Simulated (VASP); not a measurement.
The system is VN2.

```
V N
1.0
    -2.15075    2.15075    2.49135
     2.15075   -2.15075    2.49135
     2.15075    2.15075   -2.49135
V N
2 4
Cartesian
  0.0000 0.0000 1.2457
  0.0000 0.0000 3.7370
  2.6459 0.4951 0.0000
  1.6556 0.4951 2.4914
  -0.4951 1.6556 2.4914
  0.4951 1.6556 0.0000
```

Base run:

- Program: VASP 6.6.1
- Functional: r2SCAN
- Potentials or basis: VASP PAW PBE potentials, release 64 (V_sv, N)
- Cutoff: 520 eV
- k mesh: 12 × 12 × 12
- Occupations: gaussian, width 0.1 eV
- Spin: no spin polarisation

Its results: band gap on the k mesh zero (bands 23 and 24 overlap by 0.37 eV); pressure -4.9 GPa; largest force 0.305 eV/Å.

The run is repeated on the same cell with these changes: functional from r2SCAN to PBE; further incar settings from ALGO = Normal; EDIFF = 1e-06; NBANDS = 32 to ALGO = Normal; EDIFF = 1e-07; NBANDS = 32. What comes out?

Band gap on the k mesh zero (bands 23 and 24 overlap by 0.38 eV); pressure -0.2 GPa; largest force 0.369 eV/Å.

Caveats: the run has no spin polarisation; the stress differs along the axes, from -9 to -3 GPa (at least some runs); the PAW data sets were made with another functional, which shifts forces and pressure a little (at least some runs).

Wall time of the runs with 6 atoms in the input: PBE single point, 2.2 min; r2SCAN single point, 8.5 min. They ran on one MPI rank of AMD EPYC 9R45 (Zen 5). Launch command: `mpirun -np 1 vasp_std > vasp.out`. The times give a sense of scale, and aren't a controlled comparison. The hosts were shared with other jobs, which can slow a run.
